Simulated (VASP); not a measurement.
# FeO: single point with PBE

The system is FeO, a wire with vacuum.

```
CELL_PARAMETERS angstrom
9.00000 0.00000 0.00000
0.00000 9.30000 0.00000
0.00000 0.00000 3.54673
ATOMIC_POSITIONS crystal
Fe 0.50000 0.50000 0.00000
O 0.50000 0.50000 0.50000
```

| Property | Result |
| --- | --- |
| Program | VASP 6.6.1 |
| Task | single point |
| Functional | PBE |
| Potentials or basis | VASP PAW PBE potentials, release 64 (Fe, O) |
| Cutoff | 520 eV |
| k mesh | 1 × 1 × 17 |
| Occupations | gaussian, width 0.05 eV |
| Spin | collinear spin, ferromagnetic start |
| Starting moments | [3.79, 0.5] μB |

* Net moment: 4.00 μB per cell
* Site moments: Fe +3.39; O +0.22 μB
* Valence electrons inside the program's atomic spheres: Fe 6.96; O 5.02

Levels at points of the mesh, in eV from the Fermi level:
Spin up:
```csv
k point,band 6,band 7,band 8,band 9,band 10,band 11,band 12,band 13
"(0.00, 0.00, 0.00)",-3.17,-2.99,-2.74,-2.06,2.22,3.99,4.04,4.51
```
Spin down:
```csv
k point,band 2,band 3,band 4,band 5,band 6,band 7,band 8,band 9
"(0.00, 0.00, 0.00)",-3.55,-2.63,-2.63,-0.10,-0.02,0.45,0.45,1.10
```

Run time: 3.1 min on 1 thread of Intel(R) Xeon(R) Platinum 8559C (Emerald Rapids), on a shared host, peak memory 0.49 GiB.

Caveat: semilocal functionals often make such compounds metallic where correlation or magnetic order opens a gap, which also shifts bond lengths; only a ferromagnetic start was run, and an antiferromagnetic order may lie lower in energy.
